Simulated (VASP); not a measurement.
Here is a VASP 6.6.1 calculation.

The input POSCAR:

```
As
1.0
    3.6188151869      0.0000000000      0.0000000000
   -1.8094075934      3.1339858834      0.0000000000
    0.0000000000      0.0000000000     22.5000000000
As
2
Direct
    0.0000000000      0.0000000000      0.6052069157
    0.6666666667      0.3333333333      0.6655501610
```

INCAR.step1

```
SYSTEM = As
  ALGO = Normal
  DIPOL = 0.5 0.5 0.635
  EDIFF = 1E-5
  ENCUT = 400
  GGA = PE
  GGA_COMPAT = .False.
  IDIPOL = 3
  ISIF = 2
  ISMEAR = 0
  LASPH = .True.
  LCHARG = .False.
  LDIPOL = .True.
  LREAL = .False.
  LWAVE = .True.
  NBANDS = 12
  NELM = 120
  NELMDL = -8
  PREC = Accurate
  SIGMA = 0.04
```

The input INCAR.step2:

```
SYSTEM = As
  ALGO = Normal
  DIPOL = 0.5 0.5 0.635
  EDIFF = 1E-6
  ENCUT = 400
  GGA = PE
  GGA_COMPAT = .False.
  HFSCREEN = 0.2079
  IDIPOL = 3
  ISIF = 2
  ISMEAR = 0
  ISTART = 1
  LASPH = .True.
  LCHARG = .False.
  LDIPOL = .True.
  LHFCALC = .True.
  LREAL = .False.
  LWAVE = .False.
  NBANDS = 12
  NELM = 120
  PREC = Accurate
  PRECFOCK = Normal
  SIGMA = 0.04
```

KPOINTS

```
k-points
0
Gamma
  6 6 1
  0 0 0
```

Potentials or basis: VASP PAW PBE potentials, release 64 (As).

Command:

```bash
$ cat potpaw_PBE.64/As/POTCAR > POTCAR
$ cp INCAR.step1 INCAR
$ mpirun -np 1 vasp_std > vasp.out
$ cp INCAR.step2 INCAR
$ mpirun -np 1 vasp_std > vasp.out
```

**Question.** Estimate the band gap on the k mesh.

**Answer.** 2.43 eV (least direct gap 2.72 eV).

**Question.** Predict the largest force.

**Answer.** 0.082 eV/Å.

Forces in eV/Å, atoms in the order of the input:
```
As   0.000  0.000  0.082
As   0.000  0.000 -0.082
```

Caveat: the PAW data sets were made with another functional, which shifts forces and pressure a little.

Cost: the HSE06 single point behind this (2 atoms in its input) took 3.7 min on one MPI rank of Intel Xeon 8481C. The host was shared, so the time is rough.
